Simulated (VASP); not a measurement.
Input of a VASP 6.6.1 run:

File INCAR:

```
SYSTEM = Rh
  ALGO = Normal
  EDIFF = 1E-6
  ENCUT = 500
  GGA = PE
  GGA_COMPAT = .False.
  ISIF = 2
  ISMEAR = 0
  LASPH = .True.
  LCHARG = .False.
  LREAL = .False.
  LWAVE = .False.
  NBANDS = 14
  NELM = 120
  PREC = Accurate
  SIGMA = 0.1
```

KPOINTS

```
k-points
0
Gamma
  18 18 18
  0 0 0
```

Contents of POSCAR:

```
Rh
1.0
    0.0000000000      1.8955734091      1.8955734091
    1.8955734091      0.0000000000      1.8955734091
    1.8955734091      1.8955734091      0.0000000000
Rh
1
Direct
    0.0000000000      0.0000000000      0.0000000000
```

Potentials or basis: VASP PAW PBE potentials, release 64 (Rh_pv).

Run with:

```sh
$ cat potpaw_PBE.64/Rh_pv/POTCAR > POTCAR
$ mpirun -np 1 vasp_std > vasp.out
```

(1) What does it give for the pressure?

(2) What does it give for the band gap on the k mesh?

## Answers

(1) 8.6 GPa.

(2) zero (an odd number of electrons rules out a gap without spin polarisation).

Caveat: the cell stands under pressure.

The PBE single point behind this took 14 s of wall time on one MPI rank of AMD EPYC 9R45 (Zen 5). The host was shared, so the time is rough.
